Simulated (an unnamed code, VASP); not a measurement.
## Two plane-wave programs on Be2Au

```
Be Au
1.0
     3.62596    0.00000    0.00000
    -1.81298    3.14017    0.00000
     0.00000    0.00000    2.86260
Be Au
2 1
Direct
  0.33333 0.66667 0.50000
  0.66667 0.33333 0.50000
  0.00000 0.00000 0.00000
```

Alike in both runs: task relaxation of cell and atoms; functional PBE; k mesh 6 × 6 × 6; occupations gaussian, width 0.1 eV; no spin polarisation.

```csv
,VASP,unnamed code
version,VASP 6.6.1,unnamed code
potentials or method,"VASP PAW PBE potentials, release 64 (Be, Au), cutoff 600 eV","scalar-relativistic, plane waves, PAW"
valence electrons in the cell,15,23
```

VASP gave:

```
gap on the k mesh at the Fermi level, each at its own relaxed structure (eV) : none
relaxed volume (Å³/atom)                                                     : 11.60
relaxed length of the cell vector where the two differ most (Å)              : 2.673
```

Question: What did the unnamed code give for the same quantities?

Answer: gap on the k mesh at the Fermi level, each at its own relaxed structure (eV): none; relaxed volume (Å³/atom): 11.56; relaxed length of the cell vector where the two differ most (Å): 2.690.

A gap of «none» marks a metal or a gap that the smearing closes. VASP's potentials hold 15 valence electrons a cell and the unnamed code's 23, so a difference there can come from the potentials and not from the codes.

The k mesh is coarse, so the values compare programs but aren't converged. Neither program's run includes spin-orbit coupling.

How long it took:

|  | VASP | unnamed code |
| --- | --- | --- |
| wall time | not given | 6.8 s |
| run on | 1 core | 1 thread |
| processor | Intel Xeon 8259CL | Intel Xeon Platinum 8488C (Sapphire Rapids) |
| launch command | `mpirun -np 1 vasp_std > vasp.out` | `dft run input.yaml --threads 1 --pin off --max-ram 2560MiB --backend cpu --events-out ev --progress --plain --runs-dir out` |

Each run was timed once on a shared host, so it is rough. The unnamed code's time covers its whole relaxation, of 6 steps. The unnamed code was a development build. These times show the scale of the cost.
